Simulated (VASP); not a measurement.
RbV2:

```
Rb V
1.0
     0.00000    4.07010    4.07010
     4.07010    0.00000    4.07010
     4.07010    4.07010    0.00000
Rb V
2 4
Direct
  0.00000 0.00000 0.00000
  0.25000 0.25000 0.25000
  0.62500 0.62500 0.62500
  0.12500 0.62500 0.62500
  0.62500 0.62500 0.12500
  0.62500 0.12500 0.62500
```

```yaml
Program: VASP 6.6.1
Task: relaxation of cell and atoms
Functional: PBE
Potentials_or_basis: VASP PAW PBE potentials, release 64 (Rb_sv, V_sv)
Cutoff: 600 eV
k_mesh: 4 × 4 × 4
Occupations: gaussian, width 0.1 eV
Spin: collinear spin, ferromagnetic start
Starting_moments: "[0.18, 0.18, 2.41, 2.41, 2.41, 2.41] μB"
```

At the start: pressure 6.1 GPa; volume 22.47 Å³/atom.

Task: Where does the relaxation end?

Result: Over 5 steps the energy falls by 70.7 meV/atom and the volume is 27.47 Å³/atom (+22.2 %); space group Fd-3m (No. 227, to 0.1 Å) before and after; moment 14.20 μB per cell.

Step by step:
```tsv
step	energy change (eV)	largest force (eV/Å)	pressure (GPa)	volume (Å³)
1	0.0000	0.0000	6.15	134.85
2	-0.3724	0.0000	1.20	152.39
3	-0.4181	0.0000	0.52	160.94
4	-0.3423	0.0000	-1.64	178.99
5	-0.4241	0.0000	-0.02	164.80
```

Final structure:
```
Rb V
1.0
     0.00000    4.35156    4.35156
     4.35156    0.00000    4.35156
     4.35156    4.35156    0.00000
Rb V
2 4
Direct
  0.00000 0.00000 0.00000
  0.25000 0.25000 0.25000
  0.62500 0.62500 0.62500
  0.12500 0.62500 0.62500
  0.62500 0.62500 0.12500
  0.62500 0.12500 0.62500
```

Caveat: the volume moved by over 15 % at a fixed basis, so the end points are rough.

Time and hardware: the PBE cell relaxation behind this (6 atoms in its input) took 30 min (wall time) on one MPI rank of Intel Xeon 8259CL. Command: `mpirun -np 1 vasp_std > vasp.out`. The host was shared with other jobs, which can slow a run.
